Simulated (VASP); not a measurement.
A run of VASP 6.6.1 is set up as follows.

The input INCAR:

```
SYSTEM = Ti3Ag
PREC = Accurate ; ENCUT = 500
EDIFF = 1E-6 ; ISMEAR = -1
SIGMA = 0.1 ; LREAL = .False.
LASPH = .True. ; NELM = 120
ALGO = Normal ; ISIF = 2
LWAVE = .False. ; LCHARG = .False.
NBANDS = 32 ; GGA_COMPAT = .False.
```

KPOINTS

```
regular mesh
0
Gamma
  5 5 5
  0 0 0
```

The input POSCAR:

```
Ti3Ag
1.0
    4.6523858799      0.0000000000      0.0000000000
    0.0000000000      4.6523858799      0.0000000000
    0.0000000000      0.0000000000      4.6523858799
Ag Ti
1 3
Direct
    0.0000000000      0.0000000000      0.0000000000
    0.5000000000      0.0000000000      0.0000000000
    0.0000000000      0.0000000000      0.5000000000
    0.0000000000      0.5000000000      0.0000000000
```

Potentials or basis: VASP PAW LDA potentials, release 64 (Ag, Ti_sv).

The run is started by

```bash
$ cat potpaw_LDA.64/Ag/POTCAR potpaw_LDA.64/Ti_sv/POTCAR > POTCAR
$ mpirun -np 1 vasp_std > vasp.out
```

**Question.** Estimate the pressure.

**Answer.** 10.1 GPa.

**Question.** What does it give for the band gap on the k mesh?

**Answer.** Zero (an odd number of electrons rules out a gap without spin polarisation).

Caveat: the cell stands under pressure.

The LDA single point behind this (4 atoms in its input) took 32 s (wall time) on one MPI rank of Intel Xeon 8481C. The host was shared with other jobs.
